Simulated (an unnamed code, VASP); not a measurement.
C in VASP and in the unnamed code

The input INCAR:

```
PREC = Accurate
ENCUT = 520
EDIFF = 1E-7
ISMEAR = 0
SIGMA = 0.15
LREAL = F
LASPH = T
NELM = 100
ALGO = Normal
ISIF = 2
LWAVE = F
LCHARG = T
GGA = PS
LELF = T
LVHAR = T
NBANDS = 16
```

KPOINTS

```
Automatic mesh
0
Gamma
  18 18 6
```

POSCAR

```
C
1.0
    1.2581213773     -2.1786926318      0.0000000000
    1.2581213773      2.1786926318      0.0000000000
    0.0000000000      0.0000000000      7.3778182888
C
4
Direct
    0.0833216498      0.9166783502      0.7498439858
    0.5833216498      0.4166783502      0.2501560142
    0.9166783502      0.0833216498      0.2501560142
    0.4166783502      0.5833216498      0.7498439858
```

Input for the unnamed code:

```yaml
crystal:
  lattice:
    - [1.2581213773, -2.1786926318, 0.0]
    - [1.2581213773, 2.1786926318, 0.0]
    - [0.0, 0.0, 7.3778182888]
  atoms:
    - { symbol: C, position: [0.0833216498, 0.9166783502, 0.7498439858] }
    - { symbol: C, position: [0.5833216498, 0.4166783502, 0.2501560142] }
    - { symbol: C, position: [0.9166783502, 0.0833216498, 0.2501560142] }
    - { symbol: C, position: [0.4166783502, 0.5833216498, 0.7498439858] }
basis:
  ecutwfc: 520.0
kpoints:
  mp_grid: { grid: [18, 18, 6] }
hamiltonian:
  xc: pbesol
  pseudopotentials: { kind: paw, paw: { folder: soft_1 } }
scf:
  occupations: { method: gaussian, width: 0.15 }
output:
  forces: true
  stress: true
  eigenvalues: true
```

Change from the starting cell: normal strain along x +0.0233, normal strain along y +0.0233.

Alike in both runs: task single point; functional PBEsol; k mesh 18 × 18 × 6; occupations gaussian, width 0.15 eV; no spin polarisation.

|  | VASP | unnamed code |
| --- | --- | --- |
| version | VASP 6.6.1 | unnamed code |
| potentials or method | VASP PAW PBE potentials, release 64 (C) | scalar-relativistic, plane waves, PAW |
| plane-wave cutoff (eV) | 520 | 520 |
| valence electrons in the cell | 16 | 16 |

|  | VASP | unnamed code | unnamed code less VASP |
| --- | --- | --- | --- |
| gap on the k mesh at the Fermi level (eV) | none | none | - |
| pressure (GPa) | -15.4 | -15.9 | -0.60 |
| traceless stress, the component that is largest in VASP (GPa) | 15.32 | 15.97 | +0.652 |

VASP's potentials were made for PBE, not for PBEsol, and the unnamed code warns of the same on its side. A gap of «none» marks a metal or a gap that the smearing closes.

Run times:

- unnamed code: 13 s of wall time on 2 threads of an Arm Neoverse N1, started by `dft run input.yaml --threads 2 --pin off --max-ram 4096MiB --backend cpu --events-out ev --progress --plain --runs-dir out`.

Each time is that of a single run on a host shared with other jobs, which can slow it. A run may also have computed things that aren't shown. The unnamed code was a development build. These times show the scale of the cost.
